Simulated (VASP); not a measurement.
# Al16CoCu8 (a cell with a defect) in VASP: single point with PBE

Aim: the single point of Al16CoCu8 (a cell with a defect) with PBE.

Program: VASP 6.6.1. These are calculated values, not measurements. Logs are shortened: lines on timing, memory, paths and dates and some standing lists are left out, and cuts for length are marked.

### 1 The cell of the first run

The cell holds a defect, 25 atoms: a = 7.777 Å, b = 7.777 Å, c = 8.556 Å, α = 56.63°, β = 56.63°, γ = 66.75°.

### 2 Single point, PBE, collinear spin, ferromagnetic start

Contents of INCAR:

```
SYSTEM = Al16CoCu8
ALGO = Normal
EDIFF = 1E-6
ENCUT = 520
GGA = PE
GGA_COMPAT = .False.
ISIF = 2
ISMEAR = 1
ISPIN = 2
LASPH = .True.
LCHARG = .False.
LMAXMIX = 4
LORBIT = 11
LREAL = .False.
LWAVE = .False.
MAGMOM = 0 0 0 0 0 0 0 0 0 0 0 0 0 0 0 0 0 0 0 0 0 0 0 0 1.5
NBANDS = 94
NELM = 200
PREC = Accurate
SIGMA = 0.1
```

Contents of KPOINTS:

```
k-points
0
Gamma
  1 1 1
  0 0 0
```

Contents of POSCAR:

```
Al16CoCu8
1.0
    0.0000000000      6.0499377500      4.8865949300
    6.0499377500      0.0000000000      4.8865949300
    6.0499377500      6.0499377500      0.0000000000
Al Cu Co
16 8 1
Direct
    0.1328053193      0.9371534301      0.2028201175
    0.3140629449      0.1611112885      0.4873314165
    0.6087038104      0.4232957870      0.7250996655
    0.8321518122      0.6329127374      0.0035367864
   -0.0234704149      0.4832410798      0.6789407956
    0.2650807904      0.7715883161      0.8633301589
    0.5044376349      0.0110961951      0.2014765706
    0.7519464199      0.2585846494      0.3947032295
   -0.0313040232      0.4753590413      0.3716909966
    0.2573424525      0.7639924589      0.5662701541
    0.5359485358      0.0420836196      0.8804496742
    0.7699105838      0.2766220372      0.0654370195
    0.1264009641      0.3385745521      0.0035483069
    0.4307672409      0.6390988059      0.2029248992
    0.6544096568      0.8207345087      0.4872786192
    0.9167013170      0.1155986940      0.7249446653
    0.1230534831      0.1333643330      0.3601498358
    0.3708231192      0.3803858622      0.6017394497
    0.6230123850      0.6279020221      0.8628534819
    0.9019759243      0.8559009047      0.1228890010
    0.1211812941      0.1295939426      0.8628908148
    0.3494235297      0.4085406669      0.1229051319
    0.6267384597      0.6296421259      0.3601693808
    0.8738126599      0.8775166650      0.6012526000
    0.4983210687      1.0049760339      0.6707884812
```

Potentials or basis: VASP PAW PBE potentials, release 64 (Al, Cu, Co).

Run with:

```
cat potpaw_PBE.64/Al/POTCAR potpaw_PBE.64/Cu/POTCAR potpaw_PBE.64/Co/POTCAR > POTCAR
mpirun -np 1 vasp_gam > vasp.out
```

OUTCAR:

```text
SYSTEM = Al16CoCu8
   EDIFF = 1E-6
   ENCUT = 520
   GGA = PE
   ISIF = 2
   ISMEAR = 1
   ISPIN = 2
   LASPH = .True.
   LORBIT = 11
   LREAL = .False.
   NELM = 200
   PREC = Accurate

 ion  position               nearest neighbor table
   1  0.133  0.937  0.203-  21 2.47  17 2.49  14 2.55  13 2.60  20 2.61  24 2.71  11 2.85   7 3.15
                            10 3.18  12 3.27  15 3.30   6 3.31   8 3.32
   2  0.314  0.161  0.487-  25 2.24  17 2.39  22 2.52  21 2.60  18 2.64  16 2.64   7 2.71  15 2.91
                             6 2.92  10 2.94   9 3.04   5 3.23  14 3.29   8 3.35  12 3.36
   3  0.609  0.423  0.725-  19 2.51  23 2.55  16 2.63  15 2.64  11 2.65   9 2.72  18 2.77  22 2.80
                             5 2.86   6 3.20   8 3.20  13 3.25  12 3.25  10 3.28
   4  0.832  0.633  0.004-  13 2.52  19 2.52  23 2.54  14 2.60  12 2.71  24 2.76  20 2.77   8 2.91
                             5 3.07  11 3.12  16 3.25  10 3.29   6 3.31   9 3.31
   5  0.977  0.483  0.679-  19 2.46  21 2.46  12 2.54  24 2.62  18 2.63   9 2.70  16 2.86   3 2.86
                             4 3.07  13 3.07  10 3.10   2 3.23  15 3.23
   6  0.265  0.772  0.863-  25 2.31  19 2.56  21 2.56  22 2.56  20 2.56  10 2.61  15 2.92   2 2.92
                             3 3.20  16 3.20   1 3.31   4 3.31  14 3.31  13 3.31
   7  0.504  0.011  0.201-  11 2.50  17 2.51  23 2.51  10 2.62  22 2.67  20 2.67  15 2.71   2 2.71
                            12 2.82   1 3.15  14 3.16
   8  0.752  0.259  0.395-  25 2.49  23 2.55  17 2.55  24 2.58  18 2.58  12 2.67   9 2.69   4 2.91
                            13 2.91  11 3.13  16 3.20   3 3.20  14 3.32   1 3.32   2 3.35  15 3.35
   9  0.969  0.475  0.372-  23 2.48  17 2.48  20 2.58  22 2.58   8 2.69   5 2.70  16 2.72   3 2.72
                            15 3.04   2 3.04   4 3.31  13 3.31
  10  0.257  0.764  0.566-  17 2.56  23 2.56   6 2.61   7 2.62  18 2.64  24 2.64  15 2.94   2 2.94
                             5 3.10   1 3.18  14 3.18   3 3.28  16 3.28   4 3.29  13 3.29
  11  0.536  0.042  0.880-  25 2.14   7 2.50  16 2.65   3 2.65  24 2.84  18 2.84  14 2.85   1 2.85
                             4 3.12  13 3.12   8 3.13
  12  0.770  0.277  0.065-  19 2.51  21 2.51   5 2.54   8 2.67   4 2.71  13 2.71   7 2.82  22 2.85
                            20 2.85  16 3.25   3 3.25  14 3.26   1 3.27   2 3.36  15 3.36
  13  0.126  0.339  0.004-   4 2.52  21 2.52  17 2.54   1 2.60  12 2.71  18 2.76  22 2.77   8 2.91
                             5 3.07  11 3.12   3 3.25  10 3.29   6 3.31   9 3.31
  14  0.431  0.639  0.203-  19 2.47  23 2.49   1 2.55   4 2.60  22 2.61  18 2.71  11 2.85   7 3.16
                            10 3.18  12 3.26   2 3.29   6 3.31   8 3.32
  15  0.654  0.821  0.487-  25 2.24  23 2.39  20 2.52  19 2.60  24 2.64   3 2.64   7 2.71   2 2.91
                             6 2.92  10 2.94   9 3.04   5 3.23   1 3.30   8 3.35  12 3.36
  16  0.917  0.116  0.725-  21 2.51  17 2.55   3 2.63   2 2.64  11 2.65   9 2.72  24 2.77  20 2.81
                             5 2.86   6 3.20   8 3.20  12 3.25   4 3.25  10 3.28
  17  0.123  0.133  0.360-   2 2.39  22 2.46  24 2.47   9 2.48   1 2.49   7 2.51  13 2.54   8 2.55
                            16 2.55  10 2.56
  18  0.371  0.380  0.602-  21 2.45  23 2.47  25 2.51   8 2.58   5 2.63   2 2.64  10 2.64  14 2.71
                            13 2.76   3 2.77  11 2.84
  19  0.623  0.628  0.863-  22 2.42  24 2.45   5 2.46  14 2.47  12 2.51   3 2.51   4 2.52  25 2.54
                             6 2.56  15 2.60
[... 249 lines left out ...]
      5       0.6665      1.00000
      6       0.9317      1.00000
[... 76 lines left out ...]
     83      10.1316     -0.00000
     84      10.3032     -0.00000
 Fermi energy:         8.6849305322

 spin component 2

 k-point     1 :       0.0000    0.0000    0.0000
  band No.  band energies     occupation
      1      -2.5791      1.00000
      2       0.2954      1.00000
      3       0.4650      1.00000
      4       0.5502      1.00000
      5       0.7403      1.00000
      6       0.9681      1.00000
[... 76 lines left out ...]
     83      10.1810     -0.00000
     84      10.3239     -0.00000
 [bands above 84 left out]

------------------------ aborting loop because EDIFF is reached ----------------------------------------

  FORCE on cell =-STRESS in cart. coord.  units (eV):
  Direction    XX          YY          ZZ          XY          YZ          ZX
  --------------------------------------------------------------------------------------
  -------------------------------------------------------------------------------------
  Total       19.7608364     19.7830282     18.4529704      3.2315643     -1.4293704     -1.4302492
  in kB       88.5070280     88.6064232     82.6492125     14.4738890     -6.4020231     -6.4059589
  external PRESSURE =      86.5875545 kB  Pullay stress =       0.0000000 kB

 VOLUME and BASIS-vectors are now :
 -----------------------------------------------------------------------------
  energy-cutoff  :      520.00
  volume of cell :      357.72
      direct lattice vectors                 reciprocal lattice vectors
     0.000000000  6.049937750  4.886594930    -0.082645478  0.082645478  0.102320738
     6.049937750  0.000000000  4.886594930     0.082645478 -0.082645478  0.102320738
     6.049937750  6.049937750  0.000000000     0.082645478  0.082645478 -0.102320738

 POSITION                                       TOTAL-FORCE (eV/Angst)
 -----------------------------------------------------------------------------------
      6.89677      2.03051      5.22846        -0.008326      0.007675      0.006138
      3.92304      4.84839      2.32198        -0.006651     -0.003561      0.000828
      6.94772      8.06943      5.04296        -0.011063      0.003117      0.009425
      3.85048      5.05586      7.15918        -0.016835     -0.002941     -0.005712
      7.03113     10.01549      7.13331        -0.007179     -0.002389     -0.009735
      9.89116      6.82682      5.06578        -0.008706     -0.013637      0.007500
[... 17 lines left out ...]
      8.94646      8.92405      8.55804        -0.004950      0.010166      0.003576
      4.08833      7.07304      2.45941         0.006013      0.006221     -0.003989
 -----------------------------------------------------------------------------------
    total drift:                                0.000009     -0.000380     -0.000458

  FREE ENERGIE OF THE ION-ELECTRON SYSTEM (eV)
  ---------------------------------------------------
  free  energy   TOTEN  =       -90.0804468393 eV

  energy  without entropy=      -90.0989550771  energy(sigma->0) =      -90.08661625

 total charge

# of ion       s       p       d       tot
------------------------------------------
    1        0.422   0.377   0.000   0.800
    2        0.417   0.408   0.000   0.825
    3        0.401   0.387   0.000   0.788
    4        0.407   0.391   0.000   0.798
    5        0.395   0.407   0.000   0.802
    6        0.407   0.389   0.000   0.797
[... 17 lines left out ...]
   24        0.434   0.436   9.154  10.023
   25        0.466   0.603   7.651   8.720
--------------------------------------------------
tot         10.698  11.151  80.584 102.433

 magnetization (x)

# of ion       s       p       d       tot
------------------------------------------
    1        0.002   0.021   0.000   0.023
    2        0.002  -0.001   0.000   0.002
    3        0.003   0.030   0.000   0.032
    4       -0.000   0.004   0.000   0.003
    5        0.000   0.016   0.000   0.017
    6       -0.001  -0.001   0.000  -0.001
[... 17 lines left out ...]
   24       -0.000  -0.000   0.029   0.028
   25       -0.001   0.005   0.012   0.016
--------------------------------------------------
tot          0.022   0.374   0.109   0.506
```

OSZICAR:

```text
N       E                     dE             d eps       ncg     rms          rms(c)
DAV:   1     0.146116918861E+04    0.14612E+04   -0.62526E+04   376   0.202E+03
DAV:   2     0.171357670330E+03   -0.12898E+04   -0.12330E+04   376   0.480E+02
[... 14 lines left out ...]
DAV:  17    -0.900805122833E+02    0.44554E-04   -0.48929E-04   496   0.450E-01    0.137E-01
DAV:  18    -0.900804672822E+02    0.45001E-04   -0.13140E-04   528   0.245E-01    0.888E-02
DAV:  19    -0.900804565236E+02    0.10759E-04   -0.99162E-05   608   0.107E-01    0.453E-02
DAV:  20    -0.900804489167E+02    0.76068E-05   -0.23117E-05   512   0.617E-02    0.246E-02
DAV:  21    -0.900804472166E+02    0.17002E-05   -0.68278E-06   352   0.419E-02    0.137E-02
DAV:  22    -0.900804468393E+02    0.37722E-06   -0.27980E-06   280   0.290E-02
   1 F= -.90080447E+02 E0= -.90086616E+02  d E =0.185082E-01  mag=     1.1341
```

stdout:

```text
POSCAR found type information on POSCAR AlCuCo
 POSCAR found :  3 types and      25 ions
 scaLAPACK will be used
 -----------------------------------------------------------------------------
|                                                                             |
|                                                                             |
|     You have a (more or less) 'large supercell' and for larger cells it     |
|     might be more efficient to use real-space projection operators.         |
|     Therefore, try LREAL= Auto in the INCAR file.                           |
|     Mind: For very accurate calculation, you might also keep the            |
|     reciprocal projection scheme (i.e. LREAL=.FALSE.).                      |
|                                                                             |
 -----------------------------------------------------------------------------

 LDA part: xc-table for (Slater+PW92), standard interpolation
 POSCAR, INCAR and KPOINTS ok, starting setup
 FFT: planning ... GRIDC
 FFT: planning ... GRID_SOFT
 FFT: planning ... GRID
 WAVECAR not read
 entering main loop
```

Run time: 4.6 min. Hardware: 1 thread of Intel Xeon (Emerald Rapids), shared host; peak memory 0.68 GiB.

What came out:

| Item | Value |
| --- | --- |
| Free energy | -90.0804 eV |
| Pressure | 8.7 GPa |
| Largest force | 0.024 eV/Å |
| Net moment | 1.13 μB per cell |
| Site moments | Al +0.02, +0.00, +0.03, -0.00, +0.01 (each value once); Cu +0.05, +0.03 (each value once); Co +0.02 μB |
| Valence electrons inside the program's atomic spheres | Al 0.80, 0.82, 0.79, 0.81, 0.77, 0.78, 0.86 (each value once); Cu 10.20, 10.02, 10.18, 10.03 (each value once); Co 8.72 |

Forces on the atoms (eV/Å):
```
Al  -0.008  0.008  0.006
Al  -0.007 -0.004  0.001
Al  -0.011  0.003  0.009
Al  -0.017 -0.003 -0.006
Al  -0.007 -0.002 -0.010
Al  -0.009 -0.014  0.007
Al   0.009  0.009  0.000
Al  -0.014 -0.015 -0.011
Al   0.013  0.015 -0.011
Al   0.007  0.007  0.008
Al   0.001  0.000 -0.019
Al   0.011  0.013  0.005
Al  -0.001 -0.018 -0.006
Al   0.010 -0.009  0.005
Al  -0.002 -0.005 -0.002
Al   0.003 -0.009  0.007
Cu   0.006  0.009  0.001
Cu   0.006 -0.007  0.003
Cu   0.008 -0.007  0.004
Cu  -0.001  0.000  0.002
Cu  -0.007  0.008  0.004
Cu   0.000  0.001 -0.001
Cu   0.010  0.005  0.003
Cu  -0.005  0.010  0.004
Co   0.006  0.006 -0.004
```

Stress tensor (GPa, compression positive):
```
 8.85  1.45 -0.64
 1.45  8.86 -0.64
-0.64 -0.64  8.26
```

Caveat: the k points lie up to 0.98 Å⁻¹ apart, too coarse for converged energies, forces and pressures.
